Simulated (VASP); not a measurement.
# GeB2C2 (P4/mmm) in VASP: notebook

Runs on GeB2C2. Level: PBE. Tasks: single point.

All numbers are computed with VASP 6.6.1; they aren't measurements. Logs are shortened: lines on timing, memory, paths and dates and some standing lists are left out, and cuts for length are marked.

## 1. The cell of the first run

The structure is tetragonal, space group P4/mmm (No. 123). The conventional cell has a = 3.900 Å, b = 3.900 Å, c = 3.144 Å, α = 90.00°, β = 90.00°, γ = 90.00°. Ge (site symmetry 4/mmm) has 8 C at 2.50 Å and 12 B at 2.76 to 3.17 Å and 2 Ge at 3.14 Å within 3.3 Å. B (site symmetry 4/mmm) has 2 B at 1.57 Å within 2.1 Å. B (site symmetry 4/mmm) has 2 B at 1.57 Å and 4 C at 1.95 Å within 2.1 Å. C (site symmetry mmm) has 6 B at 1.95 to 2.50 Å and 4 Ge at 2.50 Å within 2.6 Å.

The cell was generated, and may not be a known phase.

## 2. Single point, PBE

INCAR

```
SYSTEM = GeB2C2
ALGO = Normal
EDIFF = 1E-6
ENCUT = 600
GGA = PE
GGA_COMPAT = .False.
ISIF = 2
ISMEAR = 0
LASPH = .True.
LCHARG = .True.
LELF = .True.
LREAL = .False.
LVHAR = .True.
LWAVE = .False.
NBANDS = 22
NELM = 120
PREC = Accurate
SIGMA = 0.2
```

KPOINTS

```
k-points
0
Gamma
  4 4 4
  0 0 0
```

POSCAR

```
GeB2C2
1.0
    3.9002778469      0.0000000000      0.0000000000
    0.0000000000      3.9002778469      0.0000000000
    0.0000000000      0.0000000000      3.1444102393
Ge B C
1 2 2
Direct
    0.5000000000      0.5000000000      0.0000000000
    0.0000000000      0.0000000000      0.0000000000
    0.0000000000      0.0000000000      0.5000000000
    0.0000000000      0.5000000000      0.5000000000
    0.5000000000      0.0000000000      0.5000000000
```

Potentials or basis: VASP PAW PBE potentials, release 64 (Ge_d, B, C).

Run with:

```sh
cat potpaw_PBE.64/Ge_d/POTCAR potpaw_PBE.64/B/POTCAR potpaw_PBE.64/C/POTCAR > POTCAR
mpirun -np 1 vasp_std > vasp.out
```

OUTCAR:

```text
SYSTEM = GeB2C2
   EDIFF = 1E-6
   ENCUT = 600
   GGA = PE
   ISIF = 2
   ISMEAR = 0
   LASPH = .True.
   LREAL = .False.
   NELM = 120
   PREC = Accurate

 ion  position               nearest neighbor table
   1  0.500  0.500  0.000-
   2  0.000  0.000  0.000-   3 1.57   3 1.57
   3  0.000  0.000  0.500-   2 1.57   2 1.57   5 1.95   4 1.95   4 1.95   5 1.95
   4  0.000  0.500  0.500-   3 1.95   3 1.95
   5  0.500  0.000  0.500-   3 1.95   3 1.95

  LATTYP: Found a simple tetragonal cell.
 ALAT       =     3.9002778469
 C/A-ratio  =     0.8062015997

  Lattice vectors:

 A1 = (   3.9002778469,   0.0000000000,   0.0000000000)
 A2 = (   0.0000000000,   3.9002778469,   0.0000000000)
 A3 = (   0.0000000000,   0.0000000000,   3.1444102393)

Analysis of symmetry for initial positions (statically):
=====================================================================
 Subroutine PRICEL returns:
 Original cell was already a primitive cell.

 Routine SETGRP: Setting up the symmetry group for a
 simple tetragonal supercell.

 Subroutine GETGRP returns: Found 16 space group operations
 (whereof 16 operations were pure point group operations)
 out of a pool of 16 trial point group operations.

The static configuration has the point symmetry D_4h.

Analysis of symmetry for dynamics (positions and initial velocities):
=====================================================================
 Subroutine PRICEL returns:
 Original cell was already a primitive cell.

 Routine SETGRP: Setting up the symmetry group for a
 simple tetragonal supercell.

 Subroutine GETGRP returns: Found 16 space group operations
 (whereof 16 operations were pure point group operations)
 out of a pool of 16 trial point group operations.

The dynamic configuration has the point symmetry D_4h.

 Subroutine INISYM returns: Found 16 space group operations
 (whereof 16 operations are pure point group operations),
 and found     1 'primitive' translations

----------------------------------------------------------------------------------------

                                     Primitive cell

  volume of cell :      47.8333

  direct lattice vectors                    reciprocal lattice vectors
     3.900277847  0.000000000  0.000000000     0.256391990  0.000000000  0.000000000
     0.000000000  3.900277847  0.000000000     0.000000000  0.256391990  0.000000000
     0.000000000  0.000000000  3.144410239     0.000000000  0.000000000  0.318024661

  length of vectors
     3.900277847  3.900277847  3.144410239     0.256391990  0.256391990  0.318024661

  position of ions in fractional coordinates (direct lattice)
     0.500000000  0.500000000  0.000000000
     0.000000000  0.000000000  0.000000000
     0.000000000  0.000000000  0.500000000
     0.000000000  0.500000000  0.500000000
     0.500000000  0.000000000  0.500000000

  ion indices of the primitive-cell ions
   primitive index   ion index
                 1           1
                 2           2
                 3           3
                 4           4
                 5           5

----------------------------------------------------------------------------------------

 KPOINTS: k-points

Automatic generation of k-mesh.
 Grid dimensions read from file:
 generate k-points for:    4    4    4

 Generating k-lattice:

  Cartesian coordinates                     Fractional coordinates (reciprocal lattice)
     0.064097998  0.000000000  0.000000000     0.250000000  0.000000000  0.000000000
     0.000000000  0.064097998  0.000000000     0.000000000  0.250000000  0.000000000
     0.000000000  0.000000000  0.079506165     0.000000000  0.000000000  0.250000000

  Length of vectors
     0.064097998  0.064097998  0.079506165

  Shift w.r.t. Gamma in fractional coordinates (k-lattice)
     0.000000000  0.000000000  0.000000000

 Subroutine IBZKPT returns following result:
 ===========================================

 Found     18 irreducible k-points:

 Following reciprocal coordinates:
            Coordinates               Weight
  0.000000  0.000000  0.000000      1.000000
  0.250000  0.000000  0.000000      4.000000
  0.500000  0.000000  0.000000      2.000000
  0.250000  0.250000  0.000000      4.000000
  0.500000  0.250000  0.000000      4.000000
  0.500000  0.500000  0.000000      1.000000
[... 10 lines left out ...]
  0.500000  0.250000  0.500000      4.000000
  0.500000  0.500000  0.500000      1.000000
   k-points           NKPTS =     18   k-points in BZ     NKDIM =     18   number of bands    NBANDS=     22
   number of dos      NEDOS =    301   number of ions     NIONS =      5
   total plane-waves  NPLWV =  28672
   dimension x,y,z NGX =    32 NGY =   32 NGZ =   28
   dimension x,y,z NGXF=    64 NGYF=   64 NGZF=   56
   ions per type =               1   2   2
   NGX,Y,Z   is equivalent  to a cutoff of  13.64, 13.64, 14.80 a.u.
   NGXF,Y,Z  is equivalent  to a cutoff of  27.28, 27.28, 29.61 a.u.
 SYSTEM =  GeB2C2
   PREC   = accura    normal or accurate (medium, high low for compatibility)
   ISTART =      0    job   : 0-new  1-cont  2-samecut
   ICHARG =      2    charge: 1-file 2-atom 10-const
   ISPIN  =      1    spin polarized calculation?
   LNONCOLLINEAR =      F non collinear calculations
   LSORBIT =      F    spin-orbit coupling
   LASPH  =      T    aspherical Exc in radial PAW
   ENCUT  =  600.0 eV  44.10 Ry    6.64 a.u.   7.79  7.79  6.28*2*pi/ulx,y,z
   NELM   =    120;   NELMIN=  2; NELMDL= -5     # of ELM steps
   EDIFF  = 0.1E-05   stopping-criterion for ELM
   LREAL  =      F    real-space projection
   EDIFFG = 0.1E-04   stopping-criterion for IOM
   NSW    =      0    number of steps for IOM
   IBRION =     -1    ionic relax: 0-MD 1-quasi-New 2-CG
   NFREE  =      0    steps in history (QN), initial steepest desc. (CG)
   ISIF   =      2    stress and relaxation
   ISYM   =      2    0-nonsym 1-usesym 2-fastsym
   POTIM  = 0.5000    time-step for ionic-motion
   TEBEG  =    0.0;   TEEND  =   0.0 temperature during run
   PSTRESS=    0.0 pullay stress
   NELECT =      28.0000    total number of electrons
   NUPDOWN=      -1.0000    fix difference up-down
   EMIN   =  10.00;   EMAX   =-10.00  energy-range for DOS
   EFERMI =   0.00;   METHOD = LEGACY
   ISMEAR =     0;   SIGMA  =   0.20  broadening in eV -4-tet -1-fermi 0-gaus
   EFERMI_NEDOS =   21; number of points for ismear=-14 and -15
   IALGO  =     38    algorithm
   IMIX   =      4    mixing-type and parameters
     AMIX     =   0.40;   BMIX     =  1.00
     AMIX_MAG =   1.60;   BMIX_MAG =  1.00
  volume/ion in A,a.u.               =       9.57        64.56
  Fermi-wavevector in a.u.,A,eV,Ry     =   1.369464  2.587912 25.516811  1.875433
  Thomas-Fermi vector in A             =   2.495337
   LORBIT       =      0    0 simple, 1 ext, 2 COOP (PROOUT), +10 PAW based schemes
   GGA     = PE    functional components
   LHFCALC =     F    Hartree Fock is set to
   AEXX    =    0.0000 exact exchange contribution
   IVDW    =     0    specifies the selected vdW correction
   LEPSILON=     F    determine dielectric tensor
   LRPA    =     F    only Hartree local field effects (RPA)
 non-spin polarized calculation
 Gauss-broadening in eV      SIGMA  =   0.20
  energy-cutoff  :      600.00
  volume of cell :       47.83
 maximum number of plane-waves:      1605
 NGX is ok and might be reduce to    32

 number of electron      28.0000010 magnetization

 Free energy of the ion-electron system (eV)
  ---------------------------------------------------
  ext. energy  EPLUGINS =         0.00000000
  ---------------------------------------------------
  free energy    TOTEN  =       -26.16227015 eV

  energy without entropy =      -26.12033362  energy(sigma->0) =      -26.14130189

 E-fermi :   6.5474     XC(G=0): -11.8983

 val. band max:        6.4774857250   @ k =   0.5000   0.2500   0.2500
 cond. band min:       6.6379071111   @ k =   0.2500   0.0000   0.0000
 fundamental gap:      0.1604213861
 Fermi energy:         6.5474043307

 k-point     1 :       0.0000    0.0000    0.0000
  band No.  band energies     occupation
      1     -17.9721      2.00000
      2     -17.9568      2.00000
      3     -17.9490      2.00000
      4     -17.9304      2.00000
      5     -17.9304      2.00000
      6      -8.9717      2.00000
[... 14 lines left out ...]
     21      15.2593      0.00000
     22      15.2593      0.00000

 k-point     2 :       0.2500    0.0000    0.0000
  band No.  band energies     occupation
      1     -17.9712      2.00000
      2     -17.9528      2.00000
      3     -17.9508      2.00000
      4     -17.9322      2.00000
      5     -17.9303      2.00000
      6      -8.4482      2.00000
[... 14 lines left out ...]
     21      14.3527      0.00000
     22      14.5367      0.00000

 k-point     3 :       0.5000    0.0000    0.0000
  band No.  band energies     occupation
      1     -17.9706      2.00000
      2     -17.9526      2.00000
      3     -17.9486      2.00000
      4     -17.9340      2.00000
      5     -17.9302      2.00000
      6      -7.0862      2.00000
[... 14 lines left out ...]
     21      13.8964      0.00000
     22      15.4680      0.00000
[... 326 lines left out ...]
 k-point    17 :       0.5000    0.2500    0.5000
  band No.  band energies     occupation
      1     -17.9623      2.00000
      2     -17.9582      2.00000
      3     -17.9513      2.00000
      4     -17.9409      2.00000
      5     -17.9103      2.00000
      6      -4.8169      2.00000
[... 14 lines left out ...]
     21      14.3832      0.00000
     22      14.6967      0.00000

 k-point    18 :       0.5000    0.5000    0.5000
  band No.  band energies     occupation
      1     -17.9617      2.00000
      2     -17.9617      2.00000
      3     -17.9530      2.00000
      4     -17.9371      2.00000
      5     -17.9091      2.00000
      6      -3.5364      2.00000
[... 14 lines left out ...]
     21      14.7543      0.00000
     22      15.1606      0.00000

------------------------ aborting loop because EDIFF is reached ----------------------------------------

  FORCE on cell =-STRESS in cart. coord.  units (eV):
  Direction    XX          YY          ZZ          XY          YZ          ZX
  --------------------------------------------------------------------------------------
  -------------------------------------------------------------------------------------
  Total       -0.0332134     -0.0332134     -0.1178763      0.0000000     -0.0000000      0.0000000
  in kB       -1.1124835     -1.1124835     -3.9482684      0.0000000     -0.0000000      0.0000000
  external PRESSURE =      -2.0577452 kB  Pullay stress =       0.0000000 kB

 VOLUME and BASIS-vectors are now :
 -----------------------------------------------------------------------------
  energy-cutoff  :      600.00
  volume of cell :       47.83
      direct lattice vectors                 reciprocal lattice vectors
     3.900277847  0.000000000  0.000000000     0.256391990  0.000000000  0.000000000
     0.000000000  3.900277847  0.000000000     0.000000000  0.256391990  0.000000000
     0.000000000  0.000000000  3.144410239     0.000000000  0.000000000  0.318024661

 POSITION                                       TOTAL-FORCE (eV/Angst)
 -----------------------------------------------------------------------------------
      1.95014      1.95014      0.00000         0.000000      0.000000      0.000000
      0.00000      0.00000      0.00000         0.000000      0.000000      0.000000
      0.00000      0.00000      1.57221         0.000000      0.000000      0.000000
      0.00000      1.95014      1.57221         0.000000      0.000000      0.000000
      1.95014      0.00000      1.57221         0.000000      0.000000      0.000000
 -----------------------------------------------------------------------------------
    total drift:                                0.000000     -0.000000     -0.000000

  FREE ENERGIE OF THE ION-ELECTRON SYSTEM (eV)
  ---------------------------------------------------
  free  energy   TOTEN  =       -26.1622701489 eV

  energy  without entropy=      -26.1203336226  energy(sigma->0) =      -26.14130189
```

Wall time 24 s (1 thread of Intel Xeon (Emerald Rapids), shared host); peak memory 0.18 GiB.

Results:

```yaml
Free_energy: -26.1623 eV
Pressure: -0.2 GPa
Band_gap_on_the_k_mesh: zero (bands 14 and 15 overlap by 2.78 eV)
```

Stress tensor (GPa, compression positive):
```
-0.11  0.00  0.00
 0.00 -0.11  0.00
 0.00  0.00 -0.39
```

Levels at points of the mesh, in eV from the Fermi level:
```tsv
k point	band 11	band 12	band 13	band 14	band 15	band 16	band 17	band 18
(0.00, 0.00, 0.00)	-5.38	-2.47	-0.88	-0.88	0.70	1.33	4.47	4.47
(0.50, 0.00, 0.00)	-4.77	-3.39	-0.59	1.07	1.53	1.57	1.83	3.07
(0.50, 0.50, 0.00)	0.20	0.20	1.23	1.63	1.63	1.68	1.96	2.74
(0.00, 0.00, 0.50)	-4.38	-3.77	-1.73	-1.15	-1.15	0.62	0.62	3.28
(0.50, 0.00, 0.50)	-4.22	-2.38	-1.70	-1.14	-0.15	0.49	2.03	2.91
(0.50, 0.50, 0.50)	-6.20	-5.87	-5.87	1.59	2.31	3.89	5.47	5.47
```

Caveat: the k points lie up to 0.50 Å⁻¹ apart, too coarse for converged energies and pressures of a metal.

## 3. Single point, PBE

This run uses another cell than the first one, of 9.90 Å³/atom.

INCAR

```
SYSTEM = GeB2C2
  ALGO = Normal
  EDIFF = 1E-6
  ENCUT = 600
  GGA = PE
  GGA_COMPAT = .FALSE.
  ISIF = 2
  ISMEAR = 0
  LASPH = .TRUE.
  LCHARG = .TRUE.
  LELF = .TRUE.
  LREAL = .FALSE.
  LVHAR = .TRUE.
  LWAVE = .FALSE.
  NBANDS = 22
  NELM = 120
  PREC = Accurate
  SIGMA = 0.2
```

KPOINTS

```
k-points
0
G
  4 4 4
  0 0 0
```

POSCAR

```
GeB2C2
1.0
    3.3278319113      0.0000000000      0.0000000000
    0.0000000000      3.3278319113      0.0000000000
    0.0000000000      0.0000000000      4.4695678914
Ge B C
1 2 2
Direct
    0.5000000000      0.5000000000      0.5000000000
    0.0000000000      0.0000000000      0.1721196175
    0.0000000000      0.0000000000      0.8278803825
    0.0000000000      0.0000000000      0.5000000000
    0.5000000000      0.5000000000      0.0000000000
```

Potentials or basis: VASP PAW PBE potentials, release 64 (Ge_d, B, C).

Run with:

```sh
cat potpaw_PBE.64/Ge_d/POTCAR potpaw_PBE.64/B/POTCAR potpaw_PBE.64/C/POTCAR > POTCAR
mpirun -np 1 vasp_std > vasp.out
```

Wall time 16 s (1 thread of Intel Xeon (Emerald Rapids), shared host); peak memory 0.18 GiB.

It converged, with:

```yaml
Free_energy: -29.3218 eV
Pressure: -0.3 GPa
Largest_force: 0.004 eV/Å
Band_gap_on_the_k_mesh: zero (bands 14 and 15 overlap by 2.81 eV)
```

Forces in eV/Å, atoms in the order of the input:
```
Ge   0.000  0.000  0.000
B    0.000  0.000 -0.004
B    0.000  0.000  0.004
C    0.000  0.000  0.000
C    0.000  0.000  0.000
```

Levels at points of the mesh, in eV from the Fermi level:
```csv
k point,band 10,band 11,band 12,band 13,band 14,band 15,band 16,band 17,band 18,band 19
"(0.00, 0.00, 0.00)",-4.95,-4.95,-2.97,-2.49,0.10,0.10,4.19,4.19,4.57,5.23
"(0.50, 0.00, 0.00)",-6.57,-4.92,-3.26,-0.39,-0.19,0.41,3.04,3.60,4.55,4.73
"(0.50, 0.50, 0.00)",-7.89,-6.89,-3.94,-3.64,-2.21,-2.21,1.24,1.24,6.12,6.12
"(0.00, 0.00, 0.50)",-4.69,-3.95,-3.95,-2.33,-2.33,0.91,4.50,4.50,5.19,5.64
"(0.50, 0.00, 0.50)",-6.01,-2.54,-0.72,0.25,0.30,0.57,1.22,1.60,3.00,3.19
"(0.50, 0.50, 0.50)",-6.99,-6.99,-5.56,-5.23,-5.23,2.54,5.23,5.23,5.71,6.96
```

Caveat: the k points lie up to 0.47 Å⁻¹ apart, too coarse for converged energies and pressures of a metal.

The gap in the log of VASP goes by the Fermi energy; the results here count the filled bands.